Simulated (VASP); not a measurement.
# Al in VASP: further runs

Al is run at these levels: PBE; tasks: single point.

Program: VASP 6.6.1. These are calculated values, not measurements. Logs are shortened: lines on timing, memory, paths and dates and some standing lists are left out, and cuts for length are marked.

## (1) The cell of the first run

The cell holds a slab with vacuum, 19 atoms: a = 5.728 Å, b = 8.591 Å, c = 17.677 Å, α = 90.00°, β = 90.00°, γ = 60.00°.

## (2) Single point, PBE

The input, INCAR:

```
SYSTEM = Al
PREC = Accurate ; ENCUT = 400
EDIFF = 1E-6 ; ISMEAR = 0
SIGMA = 0.05 ; LREAL = .FALSE.
LASPH = .TRUE. ; NELM = 120
ALGO = Normal ; ISIF = 2
LWAVE = .FALSE. ; LCHARG = .FALSE.
GGA = PE ; NBANDS = 44
GGA_COMPAT = .FALSE. ; NELMDL = -8
```

The input, KPOINTS:

```
Automatic mesh
0
G
  3 2 1
  0 0 0
```

The input, POSCAR:

```
Al
1.0
    5.7275650000      0.0000000000      0.0000000000
    4.2956740000      7.4403250000      0.0000000000
    0.0000000000      0.0000000000     17.6765370000
Al
19
Direct
    0.1666665958      0.1111111410      0.0565722234
    0.6666666831      0.1111111410      0.0565722234
    0.1666667458      0.4444444295      0.0565722234
    0.6666666585      0.4444444295      0.0565722234
    0.1666666204      0.7777778524      0.0565722234
    0.6666667077      0.7777778524      0.0565722234
   -0.1665416322      0.2212684258      0.1925049007
    0.3333023947      0.2216313131      0.1897347880
   -0.1650955387      0.5524223740      0.1933196531
    0.3354300680      0.5531531217      0.1918523408
   -0.1581273675      0.8866552200      0.1903876308
    0.3381780336      0.8866483655      0.1890278622
    0.0100687855     -0.0043945661      0.3257776113
    0.5317040828     -0.0114710043      0.3198915602
   -0.0162942730      0.3395831499      0.3280955993
    0.4938498022      0.3297087157      0.3307686907
    0.0105309374      0.6619639599      0.3271776027
    0.5032405033      0.6673156079      0.3301350825
    0.2243374810      1.0944220851      0.4419332814
```

Potentials or basis: VASP PAW PBE potentials, release 64 (Al).

Started as:

```bash
$ cat potpaw_PBE.64/Al/POTCAR > POTCAR
$ mpirun -np 1 vasp_std > vasp.out
```

OUTCAR:

```text
SYSTEM = Al
   PREC = Accurate
   ENCUT = 400
   EDIFF = 1E-6
   ISMEAR = 0
   LREAL = .FALSE.
   LASPH = .TRUE.
   NELM = 120
   ISIF = 2
   GGA = PE
   NELMDL = -8

 ion  position               nearest neighbor table
   1  0.167  0.111  0.057-   2 2.86   4 2.86   5 2.86   3 2.86   6 2.86   2 2.86   8 2.87  12 2.88
                             7 2.92
   2  0.667  0.111  0.057-   1 2.86   4 2.86   3 2.86   5 2.86   6 2.86   1 2.86   8 2.88  11 2.90
                             7 2.91
   3  0.167  0.444  0.057-   4 2.86   2 2.86   1 2.86   5 2.86   6 2.86   4 2.86   8 2.88  10 2.90
                             9 2.92
   4  0.667  0.444  0.057-   3 2.86   2 2.86   1 2.86   5 2.86   3 2.86   6 2.86  10 2.90   9 2.92
                             7 2.92
   5  0.167  0.778  0.057-  11 2.86   6 2.86   2 2.86   1 2.86   3 2.86   4 2.86   6 2.86  12 2.87
                            10 2.92
   6  0.667  0.778  0.057-  12 2.85   5 2.86   2 2.86   1 2.86   3 2.86   5 2.86   4 2.86  11 2.90
                             9 2.94
   7  0.833  0.221  0.193-   9 2.85  11 2.85  10 2.85   8 2.86   8 2.86  12 2.88  13 2.89  15 2.90
                             2 2.91   1 2.92   4 2.92  16 2.97
   8  0.333  0.222  0.190-   9 2.85  10 2.85   7 2.86  12 2.86   7 2.86   1 2.87   2 2.88   3 2.88
                            14 2.88  11 2.90  16 2.96  15 3.00
   9  0.835  0.552  0.193-   8 2.85   7 2.85  10 2.86  12 2.86  15 2.86  10 2.87  11 2.89  17 2.91
[... 4 lines left out ...]
                             2 2.90   6 2.90  13 2.90  17 2.94
  12  0.338  0.887  0.189-  11 2.84   6 2.85   9 2.86   8 2.86   5 2.87  10 2.87   1 2.88   7 2.88
                            14 2.88  11 2.89  13 2.91  18 2.98
  13  0.010  0.996  0.326-  19 2.74  14 2.77  18 2.82  17 2.87  15 2.88   7 2.89  11 2.90  12 2.91
                            16 2.92  14 2.96
  14  0.532  0.989  0.320-  19 2.64  11 2.76  13 2.77  17 2.78  16 2.84  18 2.85  12 2.88   8 2.88
                            13 2.96  15 3.08
  15  0.984  0.340  0.328-  19 2.74  18 2.78  16 2.85  17 2.85   9 2.86  16 2.88  13 2.88   7 2.90
                             8 3.00  14 3.08
  16  0.494  0.330  0.331-  17 2.81  14 2.84  15 2.85  15 2.88  13 2.92  18 2.93   8 2.96  10 2.97
                             7 2.97
  17  0.011  0.662  0.327-  14 2.78  16 2.81  18 2.85  15 2.85  13 2.87  18 2.88  10 2.88   9 2.91
                            11 2.94
  18  0.503  0.667  0.330-  15 2.78  13 2.82  17 2.85  14 2.85  17 2.88   9 2.93  16 2.93  10 2.97
                            12 2.98
  19  0.224  0.094  0.442-  14 2.64  15 2.74  13 2.74

  LATTYP: Found a simple monoclinic cell.
 ALAT       =     5.7275650000
 B/A-ratio  =     3.0862219809
 C/A-ratio  =     1.3228756151
 COS(beta)  =    -0.1889822093

  Lattice vectors:

 A1 = (   5.7275650000,   0.0000000000,   0.0000000000)
 A2 = (   0.0000000000,   0.0000000000, -17.6765370000)
 A3 = (  -1.4318910000,   7.4403250000,   0.0000000000)

Analysis of symmetry for initial positions (statically):
=====================================================================
 Subroutine PRICEL returns:
 Original cell was already a primitive cell.

 Routine SETGRP: Setting up the symmetry group for a
 simple monoclinic supercell.

 Subroutine GETGRP returns: Found  1 space group operations
 (whereof  1 operations were pure point group operations)
 out of a pool of  4 trial point group operations.

The static configuration has the point symmetry C_1 .

Analysis of symmetry for dynamics (positions and initial velocities):
=====================================================================
 Subroutine PRICEL returns:
 Original cell was already a primitive cell.

 Routine SETGRP: Setting up the symmetry group for a
 simple monoclinic supercell.

 Subroutine GETGRP returns: Found  1 space group operations
 (whereof  1 operations were pure point group operations)
 out of a pool of  4 trial point group operations.

The dynamic configuration has the point symmetry C_1 .

 Subroutine INISYM returns: Found  1 space group operations
 (whereof  1 operations are pure point group operations),
 and found     1 'primitive' translations

----------------------------------------------------------------------------------------

                                     Primitive cell

  volume of cell :     753.2847

  direct lattice vectors                    reciprocal lattice vectors
     5.727565000  0.000000000  0.000000000     0.174594265 -0.100802054  0.000000000
[... 78 lines left out ...]
|                                                                             |
|     Your reciprocal lattice and k-lattice belong to different lattice       |
|     classes:                                                                |
|                                                                             |
|        The reciprocal lattice is simple monoclinic,                         |
|        whereas your k-lattice is hexagonal.                                 |
|                                                                             |
|     Results are often still useful ...                                      |
|                                                                             |
 -----------------------------------------------------------------------------

 Subroutine IBZKPT returns following result:
 ===========================================

 Found      4 irreducible k-points:

 Following reciprocal coordinates:
            Coordinates               Weight
  0.000000  0.000000  0.000000      1.000000
  0.333333  0.000000  0.000000      2.000000
  0.000000  0.500000  0.000000      1.000000
  0.333333  0.500000  0.000000      2.000000
   k-points           NKPTS =      4   k-points in BZ     NKDIM =      4   number of bands    NBANDS=     44
   number of dos      NEDOS =    301   number of ions     NIONS =     19
   total plane-waves  NPLWV = 268800
   dimension x,y,z NGX =    40 NGY =   56 NGZ =  120
   dimension x,y,z NGXF=    80 NGYF=  112 NGZF=  240
   ions per type =              19
   NGX,Y,Z   is equivalent  to a cutoff of  11.61, 10.84, 11.29 a.u.
   NGXF,Y,Z  is equivalent  to a cutoff of  23.22, 21.67, 22.57 a.u.
 SYSTEM =  Al
   PREC   = accura    normal or accurate (medium, high low for compatibility)
   ISTART =      0    job   : 0-new  1-cont  2-samecut
   ICHARG =      2    charge: 1-file 2-atom 10-const
   ISPIN  =      1    spin polarized calculation?
   LNONCOLLINEAR =      F non collinear calculations
   LSORBIT =      F    spin-orbit coupling
   LASPH  =      T    aspherical Exc in radial PAW
   ENCUT  =  400.0 eV  29.40 Ry    5.42 a.u.   9.34 14.01 28.83*2*pi/ulx,y,z
   NELM   =    120;   NELMIN=  2; NELMDL= -8     # of ELM steps
   EDIFF  = 0.1E-05   stopping-criterion for ELM
   LREAL  =      F    real-space projection
   EDIFFG = 0.1E-04   stopping-criterion for IOM
   NSW    =      0    number of steps for IOM
   IBRION =     -1    ionic relax: 0-MD 1-quasi-New 2-CG
   NFREE  =      0    steps in history (QN), initial steepest desc. (CG)
   ISIF   =      2    stress and relaxation
   ISYM   =      2    0-nonsym 1-usesym 2-fastsym
   POTIM  = 0.5000    time-step for ionic-motion
   TEBEG  =    0.0;   TEEND  =   0.0 temperature during run
   PSTRESS=    0.0 pullay stress
   NELECT =      57.0000    total number of electrons
   NUPDOWN=      -1.0000    fix difference up-down
   EMIN   =  10.00;   EMAX   =-10.00  energy-range for DOS
   EFERMI =   0.00;   METHOD = LEGACY
   ISMEAR =     0;   SIGMA  =   0.05  broadening in eV -4-tet -1-fermi 0-gaus
   EFERMI_NEDOS =   21; number of points for ismear=-14 and -15
   IALGO  =     38    algorithm
   IMIX   =      4    mixing-type and parameters
     AMIX     =   0.40;   BMIX     =  1.00
     AMIX_MAG =   1.60;   BMIX_MAG =  1.00
  volume/ion in A,a.u.               =      39.65       267.55
  Fermi-wavevector in a.u.,A,eV,Ry     =   0.692437  1.308516  6.523566  0.479469
  Thomas-Fermi vector in A             =   1.774369
   LORBIT       =      0    0 simple, 1 ext, 2 COOP (PROOUT), +10 PAW based schemes
   GGA     = PE    functional components
   LHFCALC =     F    Hartree Fock is set to
   AEXX    =    0.0000 exact exchange contribution
   IVDW    =     0    specifies the selected vdW correction
   LEPSILON=     F    determine dielectric tensor
   LRPA    =     F    only Hartree local field effects (RPA)
 non-spin polarized calculation
 Gauss-broadening in eV      SIGMA  =   0.05
  energy-cutoff  :      400.00
  volume of cell :      753.28
 maximum number of plane-waves:     13698
 NGX is ok and might be reduce to    40

 number of electron      57.0000000 magnetization

 Free energy of the ion-electron system (eV)
  ---------------------------------------------------
  ext. energy  EPLUGINS =         0.00000000
  ---------------------------------------------------
  free energy    TOTEN  =       -66.59845689 eV

  energy without entropy =      -66.58634545  energy(sigma->0) =      -66.59240117

 E-fermi :   0.7398     XC(G=0):  -5.4265

 val. band max:        0.7011749206   @ k =   0.3333   0.5000   0.0000
 cond. band min:       0.7518726271   @ k =   0.0000   0.5000   0.0000
 fundamental gap:      0.0506977065
 Fermi energy:         0.7398447953

 k-point     1 :       0.0000    0.0000    0.0000
  band No.  band energies     occupation
      1      -9.4143      2.00000
      2      -7.8023      2.00000
      3      -6.8037      2.00000
      4      -6.7438      2.00000
      5      -5.6404      2.00000
      6      -5.1723      2.00000
[... 161 lines left out ...]
     39       3.1887      0.00000
     40       3.2668      0.00000
 [bands above 40 left out]

------------------------ aborting loop because EDIFF is reached ----------------------------------------

  FORCE on cell =-STRESS in cart. coord.  units (eV):
  Direction    XX          YY          ZZ          XY          YZ          ZX
  --------------------------------------------------------------------------------------
  -------------------------------------------------------------------------------------
  Total       -8.6957304     -7.1616543     -0.1685440      1.3503107      0.3516462     -0.3705805
  in kB      -18.4951361    -15.2322766     -0.3584799      2.8720048      0.7479238     -0.7881957
  external PRESSURE =     -11.3619642 kB  Pullay stress =       0.0000000 kB

 VOLUME and BASIS-vectors are now :
 -----------------------------------------------------------------------------
  energy-cutoff  :      400.00
  volume of cell :      753.28
      direct lattice vectors                 reciprocal lattice vectors
     5.727565000  0.000000000  0.000000000     0.174594265 -0.100802054  0.000000000
     4.295674000  7.440325000  0.000000000     0.000000000  0.134402731  0.000000000
     0.000000000  0.000000000 17.676537000     0.000000000  0.000000000  0.056572167

 POSITION                                       TOTAL-FORCE (eV/Angst)
 -----------------------------------------------------------------------------------
      1.43189      0.82670      1.00000         0.083465     -0.011029      0.003172
      4.29567      0.82670      1.00000        -0.022375      0.076218      0.031785
      2.86378      3.30681      1.00000         0.015980     -0.033179      0.017841
      5.72757      3.30681      1.00000        -0.008586     -0.045945      0.044244
      4.29567      5.78692      1.00000         0.103018     -0.078035     -0.018266
      7.15946      5.78692      1.00000        -0.131105      0.057181     -0.072419
[... 11 lines left out ...]
      5.74891      4.96505      5.83565        -0.015813     -0.017305     -0.026670
      1.69051      0.70253      7.81185        -0.049180      0.074943      0.015018
 -----------------------------------------------------------------------------------
    total drift:                               -0.000015      0.000029      0.000061

  FREE ENERGIE OF THE ION-ELECTRON SYSTEM (eV)
  ---------------------------------------------------
  free  energy   TOTEN  =       -66.5984568864 eV

  energy  without entropy=      -66.5863454512  energy(sigma->0) =      -66.59240117
```

Run time: 3.4 min. Hardware: 1 thread of Intel Xeon (Emerald Rapids), shared host; peak memory 0.56 GiB.

What came out:

```yaml
Free_energy: -66.5985 eV
Largest_force: 0.160 eV/Å
Band_gap_on_the_k_mesh: zero (an odd number of electrons rules out a gap without spin polarisation)
```

Forces in eV/Å, atoms in the order of the input:
```
Al   0.083 -0.011  0.003
Al  -0.022  0.076  0.032
Al   0.016 -0.033  0.018
Al  -0.009 -0.046  0.044
Al   0.103 -0.078 -0.018
Al  -0.131  0.057 -0.072
Al   0.006 -0.007 -0.009
Al   0.014 -0.012  0.019
Al   0.009  0.001 -0.015
Al   0.003 -0.001  0.001
Al  -0.010  0.005  0.035
Al   0.009  0.001  0.013
Al  -0.013  0.007 -0.007
Al   0.008 -0.023  0.009
Al   0.006  0.008 -0.046
Al  -0.011 -0.005 -0.003
Al   0.004  0.004  0.008
Al  -0.016 -0.017 -0.027
Al  -0.049  0.075  0.015
```

Levels at points of the mesh, in eV from the Fermi level:
| k point | band 26 | band 27 | band 28 | band 29 | band 30 | band 31 |
| --- | --- | --- | --- | --- | --- | --- |
| (0.00, 0.00, 0.00) | -0.35 | -0.18 | -0.09 | -0.06 | 0.19 | 0.27 |
| (0.00, 0.50, 0.00) | -0.54 | -0.43 | -0.29 | -0.19 | -0.06 | 0.01 |

Caveat: the k points lie up to 0.42 Å⁻¹ apart, too coarse for converged energies and pressures of a metal; there is no dipole correction, which matters where the two faces differ.

## (3) Single point, PBE

The input, INCAR:

```
SYSTEM = Al
ALGO = Normal
EDIFF = 1E-6
ENCUT = 400
GGA = PE
GGA_COMPAT = .FALSE.
ISIF = 2
ISMEAR = 0
LASPH = .TRUE.
LCHARG = .FALSE.
LREAL = .FALSE.
LWAVE = .FALSE.
NBANDS = 44
NELM = 120
NELMDL = -8
PREC = Accurate
SIGMA = 0.05
```

The input, KPOINTS:

```
k-points
0
G
  3 2 1
  0 0 0
```

The input, POSCAR:

```
Al
1.0
    5.7275650000      0.0000000000      0.0000000000
    4.2956740000      7.4403250000      0.0000000000
    0.0000000000      0.0000000000     17.6765370000
Al
19
Direct
    0.1666665958      0.1111111410      0.0565722234
    0.6666666831      0.1111111410      0.0565722234
    0.1666667458      0.4444444295      0.0565722234
    0.6666666585      0.4444444295      0.0565722234
    0.1666666204      0.7777778524      0.0565722234
    0.6666667077      0.7777778524      0.0565722234
   -0.1685992616      0.2197362346      0.1931236305
    0.3327638138      0.2201635009      0.1904490116
   -0.1671456821      0.5526470954      0.1916896958
    0.3335825862      0.5511915138      0.1925356760
   -0.1579736999      0.8861267485      0.1896431976
    0.3373423901      0.8865427249      0.1896979029
    0.0228010951      0.0001741859      0.3311632250
    0.5445293396     -0.0195750858      0.3201782679
   -0.0384938000      0.3493965653      0.3244031905
    0.4814932553      0.3265878843      0.3334375958
    0.0111058613      0.6639632005      0.3269497300
    0.4979563174      0.6671036547      0.3281493994
    0.2458929296      1.1420080440      0.4395425982
```

Potentials or basis: VASP PAW PBE potentials, release 64 (Al).

Started as:

```bash
$ cat potpaw_PBE.64/Al/POTCAR > POTCAR
$ mpirun -np 1 vasp_std > vasp.out
```

It took 5.9 min on 1 thread of Intel Xeon 8481C, shared host; peak memory 0.53 GiB.

The run converged. Its results:

```yaml
Free_energy: -66.6326 eV
Largest_force: 0.176 eV/Å
Band_gap_on_the_k_mesh: zero (an odd number of electrons rules out a gap without spin polarisation)
```

Forces on the atoms (eV/Å):
```
Al   0.086 -0.015  0.021
Al  -0.008  0.074  0.067
Al   0.025 -0.023  0.001
Al  -0.023 -0.050  0.016
Al   0.089 -0.063 -0.003
Al  -0.136  0.049 -0.101
Al  -0.002 -0.007 -0.011
Al   0.002 -0.009  0.015
Al   0.002 -0.001 -0.016
Al  -0.002 -0.003  0.000
Al  -0.003 -0.001  0.019
Al   0.007 -0.002  0.010
Al   0.007  0.009  0.011
Al   0.010 -0.029  0.012
Al  -0.029  0.008 -0.030
Al  -0.031 -0.001  0.003
Al  -0.006 -0.005  0.005
Al  -0.015 -0.003 -0.015
Al   0.026  0.073 -0.004
```

Levels at points of the mesh, in eV from the Fermi level:
```csv
k point,band 24,band 25,band 26,band 27,band 28,band 29,band 30,band 31,band 32,band 33
"(0.00, 0.00, 0.00)",-0.86,-0.48,-0.33,-0.17,-0.13,-0.07,0.11,0.28,0.94,0.99
"(0.00, 0.50, 0.00)",-1.45,-0.99,-0.62,-0.43,-0.36,-0.19,-0.10,0.05,0.85,0.94
```

Caveat: the k points lie up to 0.42 Å⁻¹ apart, too coarse for converged energies and pressures of a metal; there is no dipole correction, which matters where the two faces differ.

(Continued in part 2 of 2.)

The gap in the log of VASP goes by the Fermi energy; the results here count the filled bands.